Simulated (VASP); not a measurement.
Set up this calculation in VASP 6.6.1, as the native input.

| Item | Value |
| --- | --- |
| Task | relaxation of cell and atoms |
| Functional | revPBE |
| Dispersion | D3(BJ) |
| Potentials or basis | VASP PAW PBE potentials, release 64 (Ti_sv, H) |
| Cutoff | 500 eV |
| k mesh | 6 × 6 × 4 |
| Occupations | methfessel-paxton, width 0.05 eV |
| Spin | no spin polarisation |
| Dipole correction | no |
| Further INCAR settings | ALGO = Normal; EDIFF = 1e-07; IBRION = 2; EDIFFG = -0.01; NSW = 80; ISIF = 3 |

The structure of TiH lies in POSCAR:

```
TiH
1.0
    3.1600000000      0.0000000000      0.0000000000
   -1.5800000000      2.7366402760      0.0000000000
    0.0000000000      0.0000000000      5.1602800000
Ti H
2 2
Direct
    0.3333333333      0.6666666667      0.0000000000
    0.6666666667      0.3333333333      0.5000000000
    0.3333333333      0.6666666667      0.3750000000
    0.6666666667      0.3333333333      0.8750000000
```

One way to write it, as run:

INCAR

```
ALGO = Normal
EDIFF = 1E-7
EDIFFG = -0.01
ENCUT = 500
GGA = RE
GGA_COMPAT = F
IBRION = 2
ISIF = 3
ISMEAR = 1
IVDW = 12
LASPH = T
LCHARG = F
LREAL = F
LWAVE = F
NELM = 120
NELMIN = 4
NSW = 80
PREC = Accurate
SIGMA = 0.05
```

KPOINTS

```
k-points
0
Gamma
  6 6 4
```

Potentials or basis: VASP PAW PBE potentials, release 64 (Ti_sv, H).

Run with:

```sh
$ cat potpaw_PBE.64/Ti_sv/POTCAR potpaw_PBE.64/H/POTCAR > POTCAR
$ mpirun -np 1 vasp_std > vasp.out
```

Results of the run:

```json
{
  "Relaxed volume": "9.43 Å³/atom",
  "Relaxed cell": "a = 2.962 Å, b = 2.962 Å, c = 4.966 Å, α = 90.00°, β = 90.00°, γ = 120.00°",
  "Space group after relaxing (to 0.05 Å)": "P6_3mc (No. 186)",
  "Energy gained by relaxing": "106.3 meV/atom",
  "Ionic steps": "10",
  "Pressure after relaxing": "0.1 GPa",
  "Largest force after relaxing": "0.006 eV/Å",
  "Band gap on the k mesh": "zero (band 13 reaches 8.71 eV, above the bottom of band 14 at 7.27 eV)",
  "Dispersion energy per atom": "-0.704 eV"
}
```

Caveat: the k points lie up to 0.41 Å⁻¹ apart in the final cell; the volume moved by over 15 % at a fixed basis, so the end points are rough; the PAW data sets were made with another functional, which shifts forces and pressure a little; pairwise dispersion overbinds metals, which lowers pressure and volume.

Run time: 57 s on 1 thread of AMD EPYC 9R45 96-Core Processor (Zen 5) (shared host), peak memory 0.15 GiB.
